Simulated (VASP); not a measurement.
# TiSe (Pm-3m) in VASP: further runs, part 2 of 3

VASP 6.6.1. The steps go on from the part before.

### Step 4. Single point, PBE-based screened hybrid with 10 % exact exchange

This run uses another cell than the first one, of 19.71 Å³/atom.

File POSCAR:

```
TiSe
1.0
    3.4034008100      0.0000000000      0.0000000000
    0.0000000000      3.4034008100      0.0000000000
    0.0000000000      0.0000000000      3.4034008100
Ti Se
1 1
Direct
    0.0000000000      0.0000000000      0.0000000000
    0.5000000000      0.5000000000      0.5000000000
```

File INCAR.step1:

```
PREC     = Accurate       # precision mode
ENCUT    = 520            # plane-wave cutoff, eV
EDIFF    = 1E-5           # SCF threshold, eV
ISMEAR   = -1             # smearing method
SIGMA    = 0.05           # smearing width, eV
LREAL    = False          # projectors in reciprocal space
LASPH    = True           # aspherical terms in the spheres
NELM     = 60             # most SCF steps
ALGO     = Normal         # electronic algorithm
ISIF     = 2              # what is computed and relaxed
LWAVE    = True           # write WAVECAR
GGA      = PE             # functional
NBANDS   = 16             # bands
```

File INCAR.step2:

```
PREC     = Accurate       # precision mode
ENCUT    = 520            # plane-wave cutoff, eV
EDIFF    = 1E-6           # SCF threshold, eV
ISMEAR   = -1             # smearing method
SIGMA    = 0.05           # smearing width, eV
LREAL    = False          # projectors in reciprocal space
LASPH    = True           # aspherical terms in the spheres
NELM     = 60             # most SCF steps
ALGO     = Normal         # electronic algorithm
ISIF     = 2              # what is computed and relaxed
LWAVE    = False          # write WAVECAR
LCHARG   = True           # write CHGCAR
GGA      = PE             # functional
LHFCALC  = True           # exact exchange
AEXX     = 0.1            # exact-exchange fraction
HFSCREEN = 0.2            # screening, 1/A
PRECFOCK = Normal       
LELF     = True           # ELF
LVHAR    = True         
ISTART   = 1            
NBANDS   = 16             # bands
```

File KPOINTS:

```
regular mesh
0
Gamma
  4 4 4
```

Run with:

```bash
> cat potpaw_PBE.64/Ti_sv/POTCAR potpaw_PBE.64/Se/POTCAR > POTCAR
> cp INCAR.step1 INCAR
> mpirun -np 1 vasp_std > vasp.out
> cp INCAR.step2 INCAR
> mpirun -np 1 vasp_std > vasp.out
```

Wall time 4.9 min (1 thread of Intel Xeon Platinum 8375C at 2.90GHz (Ice Lake), shared host); peak memory 0.27 GiB.

Results (log left out):

| Quantity | Value |
| --- | --- |
| Free energy | -13.6248 eV |
| Pressure | -14.7 GPa |
| Band gap on the k mesh | zero (bands 9 and 10 overlap by 3.24 eV) |

Levels at points of the mesh, in eV from the Fermi level:
```tsv
k point	band 7	band 8	band 9	band 10	band 11	band 12
(0.00, 0.00, 0.00)	-1.83	-1.83	-1.52	-1.52	1.36	1.36
(0.50, 0.00, 0.00)	-2.34	-2.34	-0.96	1.52	1.57	3.00
(0.50, 0.50, 0.00)	-5.51	-1.70	-0.44	0.54	0.54	0.83
(0.50, 0.50, 0.50)	-5.50	-5.50	1.72	1.72	2.34	2.34
```

Caveat: the k points lie up to 0.46 Å⁻¹ apart, too coarse for converged energies and pressures of a metal; the PAW data sets were made with another functional, which shifts forces and pressure a little.

### Step 5. Single point, PBE-based screened hybrid with 15 % exact exchange

This run uses another cell than the first one, of 19.71 Å³/atom.

POSCAR is that of step 4.

File INCAR.step1:

```
ALGO     = Normal         # electronic algorithm
EDIFF    = 1E-5           # SCF threshold, eV
ENCUT    = 520            # plane-wave cutoff, eV
GGA      = PE             # functional
ISIF     = 2              # what is computed and relaxed
ISMEAR   = -1             # smearing method
LASPH    = True           # aspherical terms in the spheres
LCHARG   = False          # write CHGCAR
LREAL    = False          # projectors in reciprocal space
LWAVE    = True           # write WAVECAR
NBANDS   = 16             # bands
NELM     = 80             # most SCF steps
PREC     = Accurate       # precision mode
SIGMA    = 0.05           # smearing width, eV
```

File INCAR.step2:

```
AEXX     = 0.15           # exact-exchange fraction
ALGO     = Normal         # electronic algorithm
EDIFF    = 1E-7           # SCF threshold, eV
ENCUT    = 520            # plane-wave cutoff, eV
GGA      = PE             # functional
HFSCREEN = 0.2            # screening, 1/A
ISIF     = 2              # what is computed and relaxed
ISMEAR   = -1             # smearing method
ISTART   = 1            
LASPH    = True           # aspherical terms in the spheres
LCHARG   = False          # write CHGCAR
LHFCALC  = True           # exact exchange
LREAL    = False          # projectors in reciprocal space
LWAVE    = False          # write WAVECAR
NBANDS   = 16             # bands
NELM     = 80             # most SCF steps
PREC     = Accurate       # precision mode
PRECFOCK = Normal       
SIGMA    = 0.05           # smearing width, eV
```

File KPOINTS:

```
k-points
0
Gamma
  4 4 4
```

Potentials or basis: VASP PAW PBE potentials, release 64 (Ti_sv, Se).

Run with:

```bash
> cat potpaw_PBE.64/Ti_sv/POTCAR potpaw_PBE.64/Se/POTCAR > POTCAR
> cp INCAR.step1 INCAR
> mpirun -np 1 vasp_std > vasp.out
> cp INCAR.step2 INCAR
> mpirun -np 1 vasp_std > vasp.out
```

OUTCAR:

```text
AEXX = 0.15
   EDIFF = 1E-7
   ENCUT = 520
   GGA = PE
   HFSCREEN = 0.2
   ISIF = 2
   ISMEAR = -1
   ISTART = 1
   LASPH = True
   LHFCALC = True
   LREAL = False
   NELM = 80
   PREC = Accurate
   PRECFOCK = Normal

 ion  position               nearest neighbor table
   1  0.000  0.000  0.000-
   2  0.500  0.500  0.500-

  LATTYP: Found a simple cubic cell.
 ALAT       =     3.4034008100

  Lattice vectors:

 A1 = (   3.4034008100,   0.0000000000,   0.0000000000)
 A2 = (   0.0000000000,   3.4034008100,   0.0000000000)
 A3 = (   0.0000000000,   0.0000000000,   3.4034008100)

Analysis of symmetry for initial positions (statically):
=====================================================================
 Subroutine PRICEL returns:
 Original cell was already a primitive cell.

 Routine SETGRP: Setting up the symmetry group for a
 simple cubic supercell.

 Subroutine GETGRP returns: Found 48 space group operations
 (whereof 48 operations were pure point group operations)
 out of a pool of 48 trial point group operations.

The static configuration has the point symmetry O_h .

Analysis of symmetry for dynamics (positions and initial velocities):
=====================================================================
 Subroutine PRICEL returns:
 Original cell was already a primitive cell.

 Routine SETGRP: Setting up the symmetry group for a
 simple cubic supercell.

 Subroutine GETGRP returns: Found 48 space group operations
 (whereof 48 operations were pure point group operations)
 out of a pool of 48 trial point group operations.

The dynamic configuration has the point symmetry O_h .

 Subroutine INISYM returns: Found 48 space group operations
 (whereof 48 operations are pure point group operations),
 and found     1 'primitive' translations
[... 102 lines left out ...]
  Fermi-wavevector in a.u.,A,eV,Ry     =   1.260625  2.382236 21.622042  1.589175
  Thomas-Fermi vector in A             =   2.394125
   LORBIT       =      0    0 simple, 1 ext, 2 COOP (PROOUT), +10 PAW based schemes
   GGA     = PE    functional components
   LHFCALC =     T    Hartree Fock is set to
   PRECFOCK=normal    Normal, Fast or Accurate (Low or Medium for compatibility)
   ENCUT4O =  -1.0   cutoff for four orbital integrals eV
   NKREDX  =     1    reduce k-point grid by
   NKREDY  =     1    reduce k-point grid by
   NKREDZ  =     1    reduce k-point grid by
   AEXX    =    0.1500 exact exchange contribution
   HFSCREEN=    0.2000 screening length (either q_TF or 0.3 A-1)
   HFSCREENC=   0.2000 screening length for correlation (either q_TF or 0.3 A-1)
   ENCUTFOCK=  -1.0 apply spherical cutoff to Coloumb kernel
   IVDW    =     0    specifies the selected vdW correction
   LEPSILON=     F    determine dielectric tensor
   LRPA    =     F    only Hartree local field effects (RPA)
 non-spin polarized calculation
  energy-cutoff  :      520.00
  volume of cell :       39.42
 maximum number of plane-waves:      1074
 NGX is ok and might be reduce to    28
  NGX = 20; NGY = 20; NGZ = 20

 number of electron      18.0000010 magnetization

 Free energy of the ion-electron system (eV)
  ---------------------------------------------------
  ext. energy  EPLUGINS =         0.00000000
  ---------------------------------------------------
  free energy    TOTEN  =       -14.17584740 eV

  energy without entropy =      -14.15505932  energy(sigma->0) =      -14.16545336

 E-fermi :   7.1164     XC(G=0):  -9.6222

 val. band max:        6.7740509119   @ k =   0.5000   0.2500   0.2500
 cond. band min:       7.1244673574   @ k =   0.2500   0.2500   0.2500
 fundamental gap:      0.3504164455
 Fermi energy:         7.1164371274

 k-point     1 :       0.0000    0.0000    0.0000
  band No.  band energies     occupation
      1     -53.5499      2.00000
      2     -28.7808      2.00000
      3     -28.7808      2.00000
      4     -28.7808      2.00000
      5      -8.6454      2.00000
      6       5.2203      2.00000
[... 167 lines left out ...]
      3     -28.8509      2.00000
      4     -28.8509      2.00000
      5      -5.9531      2.00000
      6       1.4901      2.00000
[... 8 lines left out ...]
     15      10.5117      0.00000
     16      10.5117      0.00000

------------------------ aborting loop because EDIFF is reached ----------------------------------------

  FORCE on cell =-STRESS in cart. coord.  units (eV):
  Direction    XX          YY          ZZ          XY          YZ          ZX
  --------------------------------------------------------------------------------------
  -------------------------------------------------------------------------------------
  Total       -3.7579565     -3.7579565     -3.7579565      0.0000000     -0.0000000      0.0000000
  in kB     -152.7295377   -152.7295377   -152.7295377      0.0000000     -0.0000000      0.0000000
  external PRESSURE =    -152.7295377 kB  Pullay stress =       0.0000000 kB

 VOLUME and BASIS-vectors are now :
 -----------------------------------------------------------------------------
  energy-cutoff  :      520.00
  volume of cell :       39.42
      direct lattice vectors                 reciprocal lattice vectors
     3.403400810  0.000000000  0.000000000     0.293823753  0.000000000  0.000000000
     0.000000000  3.403400810  0.000000000     0.000000000  0.293823753  0.000000000
     0.000000000  0.000000000  3.403400810     0.000000000  0.000000000  0.293823753

 POSITION                                       TOTAL-FORCE (eV/Angst)
 -----------------------------------------------------------------------------------
      0.00000      0.00000      0.00000         0.000000      0.000000      0.000000
      1.70170      1.70170      1.70170         0.000000      0.000000      0.000000
 -----------------------------------------------------------------------------------
    total drift:                                0.000001      0.000001      0.000001

  FREE ENERGIE OF THE ION-ELECTRON SYSTEM (eV)
  ---------------------------------------------------
  free  energy   TOTEN  =       -14.1758474045 eV

  energy  without entropy=      -14.1550593175  energy(sigma->0) =      -14.16545336
```

OUTCAR.step1:

```text
EDIFF = 1E-5
   ENCUT = 520
   GGA = PE
   ISIF = 2
   ISMEAR = -1
[... 394 lines left out ...]
 -----------------------------------------------------------------------------------
      0.00000      0.00000      0.00000         0.000000      0.000000      0.000000
      1.70170      1.70170      1.70170         0.000000      0.000000      0.000000
 -----------------------------------------------------------------------------------
    total drift:                               -0.000000      0.000000     -0.000000

  FREE ENERGIE OF THE ION-ELECTRON SYSTEM (eV)
  ---------------------------------------------------
  free  energy   TOTEN  =       -12.5600876973 eV

  energy  without entropy=      -12.5281992330  energy(sigma->0) =      -12.54414347
```

Run time: 14 min. Hardware: 1 thread of Intel Xeon Platinum 8375C at 2.90GHz (Ice Lake), shared host; peak memory 0.27 GiB.

Results:

* Free energy: -14.1758 eV
* Pressure: -15.3 GPa
* Band gap on the k mesh: zero (bands 9 and 10 overlap by 3.37 eV)

Caveat: the k points lie up to 0.46 Å⁻¹ apart, too coarse for converged energies and pressures of a metal; the PAW data sets were made with another functional, which shifts forces and pressure a little.

### Step 6. Single point, PBE-based screened hybrid with 20 % exact exchange

This run uses another cell than the first one, of 19.71 Å³/atom.

POSCAR is that of step 5.

File INCAR.step1:

```
SYSTEM = TiSe
PREC = Accurate
ENCUT = 520
EDIFF = 1E-5
ISMEAR = -1
SIGMA = 0.05
LREAL = .False.
LASPH = .True.
NELM = 100
ALGO = Normal
ISIF = 2
LWAVE = .True.
LCHARG = .False.
NBANDS = 16
GGA = PE
```

File INCAR.step2:

```
SYSTEM = TiSe
PREC = Accurate
ENCUT = 520
EDIFF = 1E-6
ISMEAR = -1
SIGMA = 0.05
LREAL = .False.
LASPH = .True.
NELM = 100
ALGO = Normal
ISIF = 2
LWAVE = .False.
LCHARG = .False.
GGA = PE
LHFCALC = .True.
AEXX = 0.2
HFSCREEN = 0.2
PRECFOCK = Normal
NBANDS = 16
ISTART = 1
```

File KPOINTS:

```
regular mesh
0
Gamma
  4 4 4
  0 0 0
```

Potentials or basis: VASP PAW PBE potentials, release 64 (Ti_sv, Se).

Run with:

```bash
> cat potpaw_PBE.64/Ti_sv/POTCAR potpaw_PBE.64/Se/POTCAR > POTCAR
> cp INCAR.step1 INCAR
> mpirun -np 1 vasp_std > vasp.out
> cp INCAR.step2 INCAR
> mpirun -np 1 vasp_std > vasp.out
```

It took 10 min on 1 thread of Intel Xeon Platinum 8375C at 2.90GHz (Ice Lake), shared host; peak memory 0.27 GiB.

Results (log left out):

```yaml
Free_energy: -14.7374 eV
Pressure: -15.8 GPa
Band_gap_on_the_k_mesh: zero (bands 9 and 10 overlap by 3.49 eV)
```

Levels at points of the mesh, in eV from the Fermi level:
```
           k point  band 7  band 8  band 9  band 10  band 11  band 12
(0.00, 0.00, 0.00)   -1.97   -1.97   -1.69    -1.69     1.74     1.74
(0.50, 0.00, 0.00)   -2.45   -2.45   -1.16     1.68     1.93     3.42
(0.50, 0.50, 0.00)   -5.81   -1.89   -0.50     0.86     0.86     1.18
(0.50, 0.50, 0.50)   -5.75   -5.75    1.80     1.80     2.44     2.44
```

Caveat: the k points lie up to 0.46 Å⁻¹ apart, too coarse for converged energies and pressures of a metal; the PAW data sets were made with another functional, which shifts forces and pressure a little.

(Part 2 of 3 ends here.)

The gap in the log of VASP goes by the Fermi energy; the results here count the filled bands.